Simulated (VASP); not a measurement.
# CuO (rocksalt type) (Fm-3m) in VASP: further runs

The runs below take CuO (rocksalt type) through electric field gradients, with PBE.

Program: VASP 6.6.1. These are calculated values, not measurements. Logs are shortened: lines on timing, memory, paths and dates and some standing lists are left out, and cuts for length are marked.

## 1. The cell of the first run

Symmetry: Fm-3m, No. 225, cubic system. The conventional cell has a = 4.173 Å, b = 4.173 Å, c = 4.173 Å, α = 90.00°, β = 90.00°, γ = 90.00°. Cu (site symmetry m-3m) has 6 O at 2.09 Å within 2.8 Å. O (site symmetry m-3m) has 6 Cu at 2.09 Å within 2.8 Å.

## 2. Electric field gradients, PBE (volume scaled by 0.95)

The input, INCAR:

```
PREC     = Accurate       # precision mode
ENCUT    = 520            # plane-wave cutoff, eV
EDIFF    = 1E-8           # SCF threshold, eV
ISMEAR   = -1             # smearing method
SIGMA    = 0.08           # smearing width, eV
LREAL    = False          # projectors in reciprocal space
LASPH    = True           # aspherical terms in the spheres
NELM     = 80             # most SCF steps
ALGO     = Normal         # electronic algorithm
ISIF     = 2              # what is computed and relaxed
LWAVE    = False          # write WAVECAR
LCHARG   = False          # write CHGCAR
GGA      = PE             # functional
LEFG     = True         
NBANDS   = 16             # bands
```

The input, KPOINTS:

```
regular mesh
0
Gamma
  16 16 16
```

The input, POSCAR:

```
CuO
1.0
    0.0000000000      2.0865528865      2.0865528865
    2.0865528865      0.0000000000      2.0865528865
    2.0865528865      2.0865528865      0.0000000000
Cu O
1 1
Direct
    0.0000000000      0.0000000000      0.0000000000
    0.5000000000      0.5000000000      0.5000000000
```

Potentials or basis: VASP PAW PBE potentials, release 64 (Cu, O).

The run is started by

```
> cat potpaw_PBE.64/Cu/POTCAR potpaw_PBE.64/O/POTCAR > POTCAR
> mpirun -np 1 vasp_std > vasp.out
```

OUTCAR:

```text
PREC = Accurate
   ENCUT = 520
   EDIFF = 1E-8
   ISMEAR = -1
   LREAL = False
   LASPH = True
   NELM = 80
   ISIF = 2
   GGA = PE

 ion  position               nearest neighbor table
   1  0.000  0.000  0.000-   2 2.09   2 2.09   2 2.09   2 2.09   2 2.09   2 2.09
   2  0.500  0.500  0.500-   1 2.09   1 2.09   1 2.09   1 2.09   1 2.09   1 2.09

  LATTYP: Found a face centered cubic cell.
 ALAT       =     4.1731057730

  Lattice vectors:

 A1 = (   0.0000000000,   2.0865528865,   2.0865528865)
 A2 = (   2.0865528865,   0.0000000000,   2.0865528865)
 A3 = (   2.0865528865,   2.0865528865,   0.0000000000)

Analysis of symmetry for initial positions (statically):
=====================================================================
 Subroutine PRICEL returns:
 Original cell was already a primitive cell.

 Routine SETGRP: Setting up the symmetry group for a
 face centered cubic supercell.

 Subroutine GETGRP returns: Found 48 space group operations
 (whereof 48 operations were pure point group operations)
 out of a pool of 48 trial point group operations.

The static configuration has the point symmetry O_h .

Analysis of symmetry for dynamics (positions and initial velocities):
=====================================================================
 Subroutine PRICEL returns:
 Original cell was already a primitive cell.

 Routine SETGRP: Setting up the symmetry group for a
 face centered cubic supercell.

 Subroutine GETGRP returns: Found 48 space group operations
 (whereof 48 operations were pure point group operations)
 out of a pool of 48 trial point group operations.

The dynamic configuration has the point symmetry O_h .

 Subroutine INISYM returns: Found 48 space group operations
 (whereof 48 operations are pure point group operations),
 and found     1 'primitive' translations

----------------------------------------------------------------------------------------

                                     Primitive cell

  volume of cell :      18.1685

  direct lattice vectors                    reciprocal lattice vectors
     0.000000000  2.086552886  2.086552886    -0.239629680  0.239629680  0.239629680
     2.086552886  0.000000000  2.086552886     0.239629680 -0.239629680  0.239629680
     2.086552886  2.086552886  0.000000000     0.239629680  0.239629680 -0.239629680

  length of vectors
     2.950831391  2.950831391  2.950831391     0.415050780  0.415050780  0.415050780

  position of ions in fractional coordinates (direct lattice)
     0.000000000  0.000000000  0.000000000
     0.500000000  0.500000000  0.500000000

  ion indices of the primitive-cell ions
   primitive index   ion index
                 1           1
                 2           2

----------------------------------------------------------------------------------------

 KPOINTS: regular mesh

Automatic generation of k-mesh.
 Grid dimensions read from file:
 generate k-points for:   16   16   16

 Generating k-lattice:

  Cartesian coordinates                     Fractional coordinates (reciprocal lattice)
    -0.014976855  0.014976855  0.014976855     0.062500000  0.000000000  0.000000000
     0.014976855 -0.014976855  0.014976855     0.000000000  0.062500000  0.000000000
     0.014976855  0.014976855 -0.014976855     0.000000000  0.000000000  0.062500000

  Length of vectors
     0.025940674  0.025940674  0.025940674

  Shift w.r.t. Gamma in fractional coordinates (k-lattice)
     0.000000000  0.000000000  0.000000000

 Subroutine IBZKPT returns following result:
 ===========================================

 Found    145 irreducible k-points:

 Following reciprocal coordinates:
            Coordinates               Weight
  0.000000  0.000000  0.000000      1.000000
  0.062500  0.000000  0.000000      8.000000
  0.125000  0.000000  0.000000      8.000000
  0.187500  0.000000  0.000000      8.000000
  0.250000  0.000000  0.000000      8.000000
  0.312500  0.000000  0.000000      8.000000
[... 16 lines left out ...]
 -0.125000  0.062500  0.000000     24.000000
 -0.062500  0.062500  0.000000     12.000000
 [... further k-points ...]
   k-points           NKPTS =    145   k-points in BZ     NKDIM =    145   number of bands    NBANDS=     16
   number of dos      NEDOS =    301   number of ions     NIONS =      2
   total plane-waves  NPLWV =  13824
   dimension x,y,z NGX =    24 NGY =   24 NGZ =   24
   dimension x,y,z NGXF=    48 NGYF=   48 NGZF=   48
   ions per type =               1   1
   NGX,Y,Z   is equivalent  to a cutoff of  13.52, 13.52, 13.52 a.u.
   NGXF,Y,Z  is equivalent  to a cutoff of  27.04, 27.04, 27.04 a.u.
 SYSTEM =  unknown system
   PREC   = accura    normal or accurate (medium, high low for compatibility)
   ISTART =      0    job   : 0-new  1-cont  2-samecut
   ICHARG =      2    charge: 1-file 2-atom 10-const
   ISPIN  =      1    spin polarized calculation?
   LNONCOLLINEAR =      F non collinear calculations
   LSORBIT =      F    spin-orbit coupling
   LASPH  =      T    aspherical Exc in radial PAW
   ENCUT  =  520.0 eV  38.22 Ry    6.18 a.u.   5.49  5.49  5.49*2*pi/ulx,y,z
   NELM   =     80;   NELMIN=  2; NELMDL= -5     # of ELM steps
   EDIFF  = 0.1E-07   stopping-criterion for ELM
   LREAL  =      F    real-space projection
   EDIFFG = 0.1E-06   stopping-criterion for IOM
   NSW    =      0    number of steps for IOM
   IBRION =     -1    ionic relax: 0-MD 1-quasi-New 2-CG
   NFREE  =      0    steps in history (QN), initial steepest desc. (CG)
   ISIF   =      2    stress and relaxation
   ISYM   =      2    0-nonsym 1-usesym 2-fastsym
   POTIM  = 0.5000    time-step for ionic-motion
   TEBEG  =    0.0;   TEEND  =   0.0 temperature during run
   PSTRESS=    0.0 pullay stress
   NELECT =      17.0000    total number of electrons
   NUPDOWN=      -1.0000    fix difference up-down
   EMIN   =  10.00;   EMAX   =-10.00  energy-range for DOS
   EFERMI =   0.00;   METHOD = LEGACY
   ISMEAR =    -1;   SIGMA  =   0.08  broadening in eV -4-tet -1-fermi 0-gaus
   EFERMI_NEDOS =   21; number of points for ismear=-14 and -15
   IALGO  =     38    algorithm
   IMIX   =      4    mixing-type and parameters
     AMIX     =   0.40;   BMIX     =  1.00
     AMIX_MAG =   1.60;   BMIX_MAG =  1.00
  volume/ion in A,a.u.               =       9.08        61.30
  Fermi-wavevector in a.u.,A,eV,Ry     =   1.601223  3.025872 34.884170  2.563914
  Thomas-Fermi vector in A             =   2.698235
   LORBIT       =      0    0 simple, 1 ext, 2 COOP (PROOUT), +10 PAW based schemes
   GGA     = PE    functional components
   LHFCALC =     F    Hartree Fock is set to
   AEXX    =    0.0000 exact exchange contribution
   IVDW    =     0    specifies the selected vdW correction
   LEPSILON=     F    determine dielectric tensor
   LRPA    =     F    only Hartree local field effects (RPA)
 non-spin polarized calculation
  energy-cutoff  :      520.00
  volume of cell :       18.17
 maximum number of plane-waves:       531
 NGX is ok and might be reduce to    24
   NGX = 11   NGY = 11   NGZ = 11

 number of electron      16.9999988 magnetization

 Free energy of the ion-electron system (eV)
  ---------------------------------------------------
  ext. energy  EPLUGINS =         0.00000000
  ---------------------------------------------------
  free energy    TOTEN  =        -9.51772610 eV

  energy without entropy =       -9.48871822  energy(sigma->0) =       -9.50322216

 E-fermi :   6.8306     XC(G=0): -12.6751

 val. band max:        6.8119093497   @ k =  -0.4375   0.2500   0.0625
 cond. band min:       6.8348322074   @ k =   0.5000   0.1875   0.0000
 fundamental gap:      0.0229228578
 Fermi energy:         6.8305655613

 k-point     1 :       0.0000    0.0000    0.0000
  band No.  band energies     occupation
      1     -13.1423      2.00000
      2       4.2116      2.00000
      3       4.2116      2.00000
      4       4.2116      2.00000
      5       4.2887      2.00000
      6       4.2887      2.00000
[... 8 lines left out ...]
     15      28.7278      0.00000
     16      28.7278      0.00000

 k-point     2 :       0.0625    0.0000    0.0000
  band No.  band energies     occupation
      1     -13.0969      2.00000
      2       3.7020      2.00000
      3       3.7943      2.00000
      4       3.7943      2.00000
      5       4.2681      2.00000
      6       4.2681      2.00000
[... 8 lines left out ...]
     15      28.4313      0.00000
     16      28.4313      0.00000
[... 387 lines left out ...]
      5       4.3159      2.00000
      6       4.4694      2.00000
[... 8 lines left out ...]
     15      27.6086      0.00000
     16      29.3771      0.00000

 k-point    24 :      -0.0625    0.0625    0.0000
  band No.  band energies     occupation
      1     -13.0228      2.00000
      2       3.1375      2.00000
      3       3.3708      2.00000
      4       3.6508      2.00000
      5       4.2510      2.00000
      6       4.3977      2.00000
[... 8 lines left out ...]
     15      27.2188      0.00000
     16      29.0494      0.00000

 [... further k-points ...]
[... 5 lines left out ...]
  --------------------------------------------------------------------------------------
  -------------------------------------------------------------------------------------
  Total        1.2001846      1.2001846      1.2001846     -0.0000000     -0.0000000     -0.0000000
  in kB      105.8377114    105.8377114    105.8377114     -0.0000000     -0.0000000     -0.0000000
  external PRESSURE =     105.8377114 kB  Pullay stress =       0.0000000 kB

 VOLUME and BASIS-vectors are now :
 -----------------------------------------------------------------------------
  energy-cutoff  :      520.00
  volume of cell :       18.17
      direct lattice vectors                 reciprocal lattice vectors
     0.000000000  2.086552886  2.086552886    -0.239629680  0.239629680  0.239629680
     2.086552886  0.000000000  2.086552886     0.239629680 -0.239629680  0.239629680
     2.086552886  2.086552886  0.000000000     0.239629680  0.239629680 -0.239629680

 POSITION                                       TOTAL-FORCE (eV/Angst)
 -----------------------------------------------------------------------------------
      0.00000      0.00000      0.00000         0.000000      0.000000     -0.000000
      2.08655      2.08655      2.08655        -0.000000     -0.000000      0.000000
 -----------------------------------------------------------------------------------
    total drift:                                0.000000     -0.000000     -0.000000

  FREE ENERGIE OF THE ION-ELECTRON SYSTEM (eV)
  ---------------------------------------------------
  free  energy   TOTEN  =        -9.5177261049 eV

  energy  without entropy=       -9.4887182160  energy(sigma->0) =       -9.50322216

 Electric field gradients (V/A^2)
---------------------------------------------------------------------
 ion       V_xx      V_yy      V_zz      V_xy      V_xz      V_yz
---------------------------------------------------------------------
   1       0.000    -0.000    -0.000    -0.001    -0.001    -0.001
   2       0.000    -0.000    -0.000    -0.001    -0.001    -0.001
---------------------------------------------------------------------

 Electric field gradients after diagonalization (V/A^2)
 (convention: |V_zz| > |V_xx| > |V_yy|)
----------------------------------------------------------------------
 ion       V_xx      V_yy      V_zz     asymmetry (V_yy - V_xx)/ V_zz
----------------------------------------------------------------------
   1       0.001     0.001    -0.003       0.000
   2       0.001     0.001    -0.003       0.000
----------------------------------------------------------------------

           NMR quadrupolar parameters

 Cq : quadrupolar parameter    Cq=e*Q*V_zz/h
 eta: asymmetry parameters     (V_yy - V_xx)/ V_zz
 Q  : nuclear electric quadrupole moment in mb (millibarn)
----------------------------------------------------------------------
 ion       Cq(MHz)       eta       Q (mb)
----------------------------------------------------------------------
   1      -0.000       0.000       1.000
   2      -0.000       0.000       1.000
----------------------------------------------------------------------
```

Wall time 78 s (1 thread of Intel Xeon 8259CL, shared host); peak memory 0.17 GiB.

Results:

```
Free energy : -9.5177 eV
Pressure    : 10.6 GPa
```

Levels at points of the mesh, in eV from the Fermi level:
| k point | band 6 | band 7 | band 8 | band 9 | band 10 | band 11 | band 12 | band 13 |
| --- | --- | --- | --- | --- | --- | --- | --- | --- |
| (0.00, 0.00, 0.00) | -2.54 | -2.54 | -2.34 | -2.34 | 1.62 | 18.29 | 18.94 | 18.94 |
| (0.50, 0.00, 0.00) | -1.94 | -1.48 | 0.77 | 0.77 | 5.79 | 10.00 | 13.99 | 13.99 |
| (0.50, 0.50, 0.00) | -2.01 | -1.74 | -1.74 | -1.51 | 5.85 | 10.87 | 12.19 | 16.64 |

Caveat: without QUAD_EFG the Cq values of the log hold for a quadrupole moment of 1 mb, not for the nuclei; an odd number of electrons without spin polarisation forces a metal; a magnetic or distorted state may lie lower; semilocal functionals often make such compounds metallic where correlation or magnetic order opens a gap, which also shifts bond lengths.

(Continued in part 2 of 3.)
